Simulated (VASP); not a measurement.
# BaTiO3 (P4/mmm) in VASP: single point with HSE06

Aim: the single point of BaTiO3 with HSE06.

Program: VASP 6.6.1. These are calculated values, not measurements. Logs are shortened: lines on timing, memory, paths and dates and some standing lists are left out, and cuts for length are marked.

## (1) The cell of the first run

It takes space group P4/mmm (No. 123, tetragonal). The conventional cell has a = 3.914 Å, b = 3.914 Å, c = 4.056 Å, α = 90.00°, β = 90.00°, γ = 90.00°. Ba (site symmetry 4/mmm) has 12 O at 2.77 to 2.82 Å and 8 Ti at 3.43 Å within 3.6 Å. Within 2.6 Å of Ti (site symmetry 4/mmm) lie 6 O at 1.96 to 2.03 Å. O (site symmetry 4/mmm) has 2 Ti at 2.03 Å and 4 Ba at 2.77 Å and 8 O at 2.82 Å within 2.9 Å. Within 2.6 Å of O (site symmetry mmm) lie 2 Ti at 1.96 Å.

## (2) Single point, HSE06 (epitaxial xy strain -2.0%)

POSCAR

```
BaTiO3
1.0
    3.9142145900      0.0000000000      0.0000000000
    0.0000000000      3.9142145900      0.0000000000
    0.0000000000      0.0000000000      4.0555254761
Ba Ti O
1 1 3
Direct
    0.0000000000      0.0000000000      0.0000000000
    0.5000000000      0.5000000000      0.5000000000
    0.5000000000      0.5000000000      0.0000000000
    0.5000000000      0.0000000000      0.5000000000
    0.0000000000      0.5000000000      0.5000000000
```

INCAR.step1

```
PREC = Accurate
ENCUT = 520
EDIFF = 1E-5
ISMEAR = 0
SIGMA = 0.01
LREAL = F
LASPH = T
NELM = 80
ALGO = Normal
ISIF = 2
LWAVE = T
GGA = PE
NBANDS = 28
KPAR = 4
```

INCAR.step2

```
PREC = Accurate
ENCUT = 520
EDIFF = 1E-6
ISMEAR = 0
SIGMA = 0.01
LREAL = F
LASPH = T
NELM = 80
ALGO = Normal
ISIF = 2
LWAVE = F
LCHARG = T
GGA = PE
LHFCALC = T
HFSCREEN = 0.2079
PRECFOCK = Fast
LVHAR = T
ISTART = 1
NBANDS = 28
KPAR = 4
```

KPOINTS

```
regular mesh
0
Gamma
  4 4 4
```

Potentials or basis: VASP PAW PBE potentials, release 64 (Ba_sv, Ti_sv, O).

Run with:

```sh
$ cat potpaw_PBE.64/Ba_sv/POTCAR potpaw_PBE.64/Ti_sv/POTCAR potpaw_PBE.64/O/POTCAR > POTCAR
$ cp INCAR.step1 INCAR
$ mpirun -np 4 vasp_std > vasp.out
$ cp INCAR.step2 INCAR
$ mpirun -np 4 vasp_std > vasp.out
```

OUTCAR:

```text
PREC = Accurate
   ENCUT = 520
   EDIFF = 1E-6
   ISMEAR = 0
   LREAL = F
   LASPH = T
   NELM = 80
   ISIF = 2
   GGA = PE
   LHFCALC = T
   HFSCREEN = 0.2079
   PRECFOCK = Fast
   ISTART = 1

 ion  position               nearest neighbor table
   1  0.000  0.000  0.000-   3 2.77   3 2.77   3 2.77   3 2.77   5 2.82   4 2.82   5 2.82   5 2.82
                             5 2.82   4 2.82   4 2.82   4 2.82   2 3.43   2 3.43   2 3.43   2 3.43
   2  0.500  0.500  0.500-   4 1.96   5 1.96   4 1.96   5 1.96   3 2.03   3 2.03   1 3.43   1 3.43
                             1 3.43   1 3.43   1 3.43   1 3.43   1 3.43   1 3.43
   3  0.500  0.500  0.000-   2 2.03   2 2.03   1 2.77   1 2.77   1 2.77   1 2.77
   4  0.500  0.000  0.500-   2 1.96   2 1.96   1 2.82   1 2.82   1 2.82   1 2.82
   5  0.000  0.500  0.500-   2 1.96   2 1.96   1 2.82   1 2.82   1 2.82   1 2.82

  LATTYP: Found a simple tetragonal cell.
 ALAT       =     3.9142145900
 C/A-ratio  =     1.0361019773

  Lattice vectors:

 A1 = (   3.9142145900,   0.0000000000,   0.0000000000)
 A2 = (   0.0000000000,   3.9142145900,   0.0000000000)
 A3 = (   0.0000000000,   0.0000000000,   4.0555254761)

Analysis of symmetry for initial positions (statically):
=====================================================================
 Subroutine PRICEL returns:
 Original cell was already a primitive cell.

 Routine SETGRP: Setting up the symmetry group for a
 simple tetragonal supercell.

 Subroutine GETGRP returns: Found 16 space group operations
 (whereof 16 operations were pure point group operations)
 out of a pool of 16 trial point group operations.

The static configuration has the point symmetry D_4h.

Analysis of symmetry for dynamics (positions and initial velocities):
=====================================================================
 Subroutine PRICEL returns:
 Original cell was already a primitive cell.

 Routine SETGRP: Setting up the symmetry group for a
 simple tetragonal supercell.

 Subroutine GETGRP returns: Found 16 space group operations
 (whereof 16 operations were pure point group operations)
 out of a pool of 16 trial point group operations.

The dynamic configuration has the point symmetry D_4h.

 Subroutine INISYM returns: Found 16 space group operations
 (whereof 16 operations are pure point group operations),
 and found     1 'primitive' translations

----------------------------------------------------------------------------------------

                                     Primitive cell

  volume of cell :      62.1350

  direct lattice vectors                    reciprocal lattice vectors
     3.914214590  0.000000000  0.000000000     0.255479095  0.000000000  0.000000000
     0.000000000  3.914214590  0.000000000     0.000000000  0.255479095  0.000000000
     0.000000000  0.000000000  4.055525476     0.000000000  0.000000000  0.246577171

  length of vectors
     3.914214590  3.914214590  4.055525476     0.255479095  0.255479095  0.246577171

  position of ions in fractional coordinates (direct lattice)
     0.000000000  0.000000000  0.000000000
     0.500000000  0.500000000  0.500000000
     0.500000000  0.500000000  0.000000000
     0.500000000  0.000000000  0.500000000
     0.000000000  0.500000000  0.500000000

  ion indices of the primitive-cell ions
   primitive index   ion index
                 1           1
                 2           2
                 3           3
                 4           4
                 5           5

----------------------------------------------------------------------------------------

 KPOINTS: regular mesh

Automatic generation of k-mesh.
 Grid dimensions read from file:
 generate k-points for:    4    4    4

 Generating k-lattice:

  Cartesian coordinates                     Fractional coordinates (reciprocal lattice)
     0.063869774  0.000000000  0.000000000     0.250000000  0.000000000  0.000000000
     0.000000000  0.063869774  0.000000000     0.000000000  0.250000000  0.000000000
     0.000000000  0.000000000  0.061644293     0.000000000  0.000000000  0.250000000

  Length of vectors
     0.063869774  0.063869774  0.061644293

  Shift w.r.t. Gamma in fractional coordinates (k-lattice)
     0.000000000  0.000000000  0.000000000

 Subroutine IBZKPT returns following result:
 ===========================================

 Found     18 irreducible k-points:

 Following reciprocal coordinates:
            Coordinates               Weight
  0.000000  0.000000  0.000000      1.000000
  0.250000  0.000000  0.000000      4.000000
  0.500000  0.000000  0.000000      2.000000
  0.250000  0.250000  0.000000      4.000000
  0.500000  0.250000  0.000000      4.000000
  0.500000  0.500000  0.000000      1.000000
[... 10 lines left out ...]
  0.500000  0.250000  0.500000      4.000000
  0.500000  0.500000  0.500000      1.000000
   k-points           NKPTS =     18   k-points in BZ     NKDIM =     64   number of bands    NBANDS=     28
   number of dos      NEDOS =    301   number of ions     NIONS =      5
   total plane-waves  NPLWV =  27000
   dimension x,y,z NGX =    30 NGY =   30 NGZ =   30
   dimension x,y,z NGXF=    60 NGYF=   60 NGZF=   60
   ions per type =               1   1   3
   NGX,Y,Z   is equivalent  to a cutoff of  12.74, 12.74, 12.30 a.u.
   NGXF,Y,Z  is equivalent  to a cutoff of  25.48, 25.48, 24.60 a.u.
 SYSTEM =  unknown system
   PREC   = accura    normal or accurate (medium, high low for compatibility)
   ISTART =      1    job   : 0-new  1-cont  2-samecut
   ICHARG =      0    charge: 1-file 2-atom 10-const
   ISPIN  =      1    spin polarized calculation?
   LNONCOLLINEAR =      F non collinear calculations
   LSORBIT =      F    spin-orbit coupling
   LASPH  =      T    aspherical Exc in radial PAW
   ENCUT  =  520.0 eV  38.22 Ry    6.18 a.u.   7.28  7.28  7.54*2*pi/ulx,y,z
   NELM   =     80;   NELMIN=  2; NELMDL=  0     # of ELM steps
   EDIFF  = 0.1E-05   stopping-criterion for ELM
   LREAL  =      F    real-space projection
   EDIFFG = 0.1E-04   stopping-criterion for IOM
   NSW    =      0    number of steps for IOM
   IBRION =     -1    ionic relax: 0-MD 1-quasi-New 2-CG
   NFREE  =      0    steps in history (QN), initial steepest desc. (CG)
   ISIF   =      2    stress and relaxation
   ISYM   =      3    0-nonsym 1-usesym 2-fastsym
   POTIM  = 0.5000    time-step for ionic-motion
   TEBEG  =    0.0;   TEEND  =   0.0 temperature during run
   PSTRESS=    0.0 pullay stress
   NELECT =      40.0000    total number of electrons
   NUPDOWN=      -1.0000    fix difference up-down
   EMIN   =  10.00;   EMAX   =-10.00  energy-range for DOS
   EFERMI =   0.00;   METHOD = LEGACY
   ISMEAR =     0;   SIGMA  =   0.01  broadening in eV -4-tet -1-fermi 0-gaus
   EFERMI_NEDOS =   21; number of points for ismear=-14 and -15
   IALGO  =     38    algorithm
   IMIX   =      1    mixing-type and parameters
     AMIX     =   0.40;   BMIX     =  1.00
     AMIX_MAG =   1.60;   BMIX_MAG =  1.00
  volume/ion in A,a.u.               =      12.43        83.86
  Fermi-wavevector in a.u.,A,eV,Ry     =   1.413566  2.671252 27.186730  1.998168
  Thomas-Fermi vector in A             =   2.535198
   LORBIT       =      0    0 simple, 1 ext, 2 COOP (PROOUT), +10 PAW based schemes
   GGA     = PE    functional components
   LHFCALC =     T    Hartree Fock is set to
   PRECFOCK=fast      Normal, Fast or Accurate (Low or Medium for compatibility)
   ENCUT4O =  -1.0   cutoff for four orbital integrals eV
   NKREDX  =     1    reduce k-point grid by
   NKREDY  =     1    reduce k-point grid by
   NKREDZ  =     1    reduce k-point grid by
   AEXX    =    0.2500 exact exchange contribution
   HFSCREEN=    0.2079 screening length (either q_TF or 0.3 A-1)
   HFSCREENC=   0.2079 screening length for correlation (either q_TF or 0.3 A-1)
   ENCUTFOCK=  -1.0 apply spherical cutoff to Coloumb kernel
   IVDW    =     0    specifies the selected vdW correction
   LEPSILON=     F    determine dielectric tensor
   LRPA    =     F    only Hartree local field effects (RPA)
 non-spin polarized calculation
 Gauss-broadening in eV      SIGMA  =   0.01
  energy-cutoff  :      520.00
  volume of cell :       62.14
 maximum number of plane-waves:      1684
 NGX is ok and might be reduce to    30

 number of electron      40.0000001 magnetization

 Free energy of the ion-electron system (eV)
  ---------------------------------------------------
  ext. energy  EPLUGINS =         0.00000000
  ---------------------------------------------------
  free energy    TOTEN  =       -48.32316753 eV

  energy without entropy =      -48.32316753  energy(sigma->0) =      -48.32316753

 E-fermi :   3.1919     XC(G=0):  -9.3863

 val. band max:        3.0885076645   @ k =   0.5000   0.5000   0.5000
 cond. band min:       6.2301606533   @ k =   0.0000   0.0000   0.0000
 fundamental gap:      3.1416529888
 Fermi energy:         3.1919103639

 k-point     1 :       0.0000    0.0000    0.0000
  band No.  band energies     occupation
      1     -57.8671      2.00000
      2     -32.4393      2.00000
      3     -32.4393      2.00000
      4     -32.4124      2.00000
      5     -23.0268      2.00000
      6     -15.5881      2.00000
[... 20 lines left out ...]
     27       9.8731      0.00000
     28      12.4542      0.00000

 k-point     2 :       0.2500    0.0000    0.0000
  band No.  band energies     occupation
      1     -57.8664      2.00000
      2     -32.4754      2.00000
      3     -32.4369      2.00000
      4     -32.4100      2.00000
      5     -22.9362      2.00000
      6     -15.6303      2.00000
[... 20 lines left out ...]
     27      11.0655      0.00000
     28      13.2398      0.00000

 k-point     3 :       0.5000    0.0000    0.0000
  band No.  band energies     occupation
      1     -57.8657      2.00000
      2     -32.5112      2.00000
      3     -32.4346      2.00000
      4     -32.4076      2.00000
      5     -22.8417      2.00000
      6     -15.8113      2.00000
[... 430 lines left out ...]
      3     -32.4666      2.00000
      4     -32.4481      2.00000
      5     -22.7102      2.00000
      6     -14.9708      2.00000
[... 20 lines left out ...]
     27      12.8895      0.00000
     28      13.2069      0.00000

 k-point    18 :       0.5000    0.5000    0.5000
  band No.  band energies     occupation
      1     -57.8636      2.00000
      2     -32.5015      2.00000
      3     -32.5015      2.00000
      4     -32.4454      2.00000
      5     -22.6615      2.00000
      6     -14.5831      2.00000
[... 20 lines left out ...]
     27      12.5982      0.00000
     28      13.2109      0.00000

------------------------ aborting loop because EDIFF is reached ----------------------------------------

  FORCE on cell =-STRESS in cart. coord.  units (eV):
  Direction    XX          YY          ZZ          XY          YZ          ZX
  --------------------------------------------------------------------------------------
  -------------------------------------------------------------------------------------
  Total        2.7503043      2.7503043     -0.1878751      0.0000000      0.0000000      0.0000000
  in kB       70.9177485     70.9177485     -4.8444389      0.0000000      0.0000000      0.0000000
  external PRESSURE =      45.6636860 kB  Pullay stress =       0.0000000 kB

 VOLUME and BASIS-vectors are now :
 -----------------------------------------------------------------------------
  energy-cutoff  :      520.00
  volume of cell :       62.14
      direct lattice vectors                 reciprocal lattice vectors
     3.914214590  0.000000000  0.000000000     0.255479095  0.000000000  0.000000000
     0.000000000  3.914214590  0.000000000     0.000000000  0.255479095  0.000000000
     0.000000000  0.000000000  4.055525476     0.000000000  0.000000000  0.246577171

 POSITION                                       TOTAL-FORCE (eV/Angst)
 -----------------------------------------------------------------------------------
      0.00000      0.00000      0.00000         0.000000      0.000000      0.000000
      1.95711      1.95711      2.02776         0.000000      0.000000      0.000000
      1.95711      1.95711      0.00000         0.000000      0.000000      0.000000
      1.95711      0.00000      2.02776         0.000000      0.000000      0.000000
      0.00000      1.95711      2.02776         0.000000      0.000000      0.000000
 -----------------------------------------------------------------------------------
    total drift:                               -0.000001      0.000001     -0.000002

  FREE ENERGIE OF THE ION-ELECTRON SYSTEM (eV)
  ---------------------------------------------------
  free  energy   TOTEN  =       -48.3231675271 eV

  energy  without entropy=      -48.3231675271  energy(sigma->0) =      -48.32316753
```

It took 16 min on 4 MPI ranks of Oxide Virtual Turin-like, shared host; peak memory 0.28 GiB.

What came out:

- Free energy: -48.3232 eV
- Pressure: 4.6 GPa
- Band gap on the k mesh: 3.14 eV (least direct gap 3.27 eV)

Stress tensor (GPa, compression positive):
```
 7.09  0.00  0.00
 0.00  7.09  0.00
 0.00  0.00 -0.48
```

Levels at points of the mesh, in eV from the valence-band top:
```csv
k point,band 18,band 19,band 20,band 21,band 22,band 23
"(0.00, 0.00, 0.00)",-0.15,-0.13,-0.13,3.14,3.14,3.20
"(0.50, 0.00, 0.00)",-2.10,-0.87,-0.77,3.35,5.30,5.31
"(0.50, 0.50, 0.00)",-0.72,-0.72,-0.07,5.33,5.33,5.88
"(0.00, 0.00, 0.50)",-1.72,-0.79,-0.79,3.36,4.96,4.96
"(0.50, 0.00, 0.50)",-1.06,-1.06,-0.20,4.98,5.32,5.69
"(0.50, 0.50, 0.50)",-0.06,-0.06,0.00,5.99,5.99,6.16
```

Caveat: the cell differs from its parent crystal (epitaxial xy strain -2.0%); the stress differs along the axes, from -0 to 7 GPa; the PAW data sets were made with another functional, which shifts forces and pressure a little; spin-orbit coupling is left out, which moves the levels of the heavy elements. A k mesh can miss the band edges.
